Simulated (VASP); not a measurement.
Input of a VASP 6.6.1 run:

The input POSCAR:

```
TiB2
1.0
    3.0292000000      0.0000000000      0.0000000000
   -1.5146000000      2.6233641531      0.0000000000
    0.0000000000      0.0000000000      3.2284000000
Ti B
1 2
Direct
    0.0000000000      0.0000000000      0.0000000000
    0.6666666667      0.3333333333      0.5000000000
    0.3333333333      0.6666666667      0.5000000000
```

File INCAR.step1:

```
ALGO = Normal
EDIFF = 1E-5
ENCUT = 520
GGA = PE
ISIF = 2
ISMEAR = -1
LASPH = True
LCHARG = False
LREAL = False
LWAVE = True
NBANDS = 16
NELM = 60
PREC = Accurate
SIGMA = 0.05
```

The input INCAR.step2:

```
AEXX = 0.25
ALGO = Normal
EDIFF = 1E-7
ENCUT = 520
ISIF = 2
ISMEAR = -1
ISTART = 1
LASPH = True
LCHARG = False
LHFCALC = True
LMIXTAU = True
LREAL = False
LWAVE = False
METAGGA = R2SCAN
NBANDS = 16
NELM = 60
PREC = Accurate
PRECFOCK = Normal
SIGMA = 0.05
```

File KPOINTS:

```
k-points
0
Gamma
  5 5 4
```

Potentials or basis: VASP PAW PBE potentials, release 64 (Ti_sv, B).

Run with:

```bash
$ cat potpaw_PBE.64/Ti_sv/POTCAR potpaw_PBE.64/B/POTCAR > POTCAR
$ cp INCAR.step1 INCAR
$ mpirun -np 1 vasp_std > vasp.out
$ cp INCAR.step2 INCAR
$ mpirun -np 1 vasp_std > vasp.out
```

(1) What does it give for the pressure?

(2) Estimate the band gap on the k mesh.

Answers

(1) -5.3 GPa.

(2) zero (bands 9 and 10 overlap by 1.47 eV).

Caveat: the k points lie up to 0.49 Å⁻¹ apart, too coarse for converged energies and pressures of a metal; the PAW data sets were made with another functional, which shifts forces and pressure a little.

Time and hardware: the r2SCAN0 single point behind this (3 atoms in its input) needed 36 min of wall time on one MPI rank of AMD EPYC 7R43 (Zen 3). The host was shared, so the time is rough.
